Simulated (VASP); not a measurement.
Input of a VASP 6.6.1 run:

The input INCAR:

```
  ALGO = Normal
  EDIFF = 1E-7
  ENCUT = 520
  GGA = PE
  ISIF = 2
  ISMEAR = -1
  LASPH = T
  LCHARG = F
  LREAL = Auto
  LWAVE = F
  NBANDS = 86
  NELM = 80
  PREC = Accurate
  SIGMA = 0.02
```

Contents of KPOINTS:

```
k-points
0
Gamma
  2 2 2
```

The input POSCAR:

```
GaSb
1.0
    0.0000000000      6.3322730000      6.3322730000
    6.3322730000      0.0000000000      6.3322730000
    6.3322730000      6.3322730000      0.0000000000
Ga Sb
8 8
Direct
    0.0015565501     -0.0134908113      0.0047047087
   -0.0014380302      0.0090174571      0.5032560978
    0.0069839851      0.4962610582      0.0000476132
   -0.0090916800      0.4962175509      0.5054287773
    0.4966988947     -0.0008540377     -0.0065925774
    0.5006319216      0.0020270762      0.4960348361
    0.5125021458      0.4962375280      0.0002802311
    0.4873677272      0.5063975448      0.4998542388
    0.1211558630      0.1212228216      0.1272783091
    0.1229450310      0.1253283773      0.6284747199
    0.1318699462      0.6119495322      0.1316055862
    0.1131162538      0.6313803906      0.6215791707
    0.6376678643      0.1175192541      0.1152393461
    0.6281818551      0.1275200864      0.6219419156
    0.6319790698      0.6239985231      0.1215985160
    0.6199515561      0.6319252976      0.6199657690
```

Potentials or basis: VASP PAW PBE potentials, release 64 (Ga_d, Sb).

Run with:

```console
$ cat potpaw_PBE.64/Ga_d/POTCAR potpaw_PBE.64/Sb/POTCAR > POTCAR
$ mpirun -np 1 vasp_std > vasp.out
```

**Question.** What does it give for the band gap on the k mesh?

**Answer.** 0.05 eV.

**Question.** Estimate the largest force.

**Answer.** 0.582 eV/Å.

Forces in eV/Å, atoms in the order of the input:
```
Ga  -0.062  0.203  0.178
Ga  -0.328 -0.094 -0.199
Ga  -0.077 -0.118 -0.048
Ga   0.067 -0.058  0.125
Ga   0.165  0.207  0.033
Ga   0.038 -0.052  0.225
Ga  -0.158 -0.194 -0.192
Ga  -0.070  0.119  0.047
Sb  -0.075  0.031  0.117
Sb  -0.031  0.253  0.132
Sb  -0.104 -0.015  0.207
Sb   0.093  0.230  0.081
Sb   0.372 -0.299 -0.333
Sb   0.055 -0.364 -0.069
Sb   0.146  0.051 -0.005
Sb  -0.029  0.101 -0.298
```

Caveat: the k points lie up to 0.43 Å⁻¹ apart; the atoms stand as in a frame of molecular dynamics; semilocal functionals underestimate gaps, and a narrow one can read as zero; spin-orbit coupling is left out, which moves the levels of the heavy elements. A k mesh can miss the band edges.

Run time: a run of the PBE single point behind this (16 atoms in its input) took 13 min on one MPI rank of Intel Xeon Platinum 8259CL (Skylake/Cascade Lake). The host was shared with other jobs, which can slow a run.
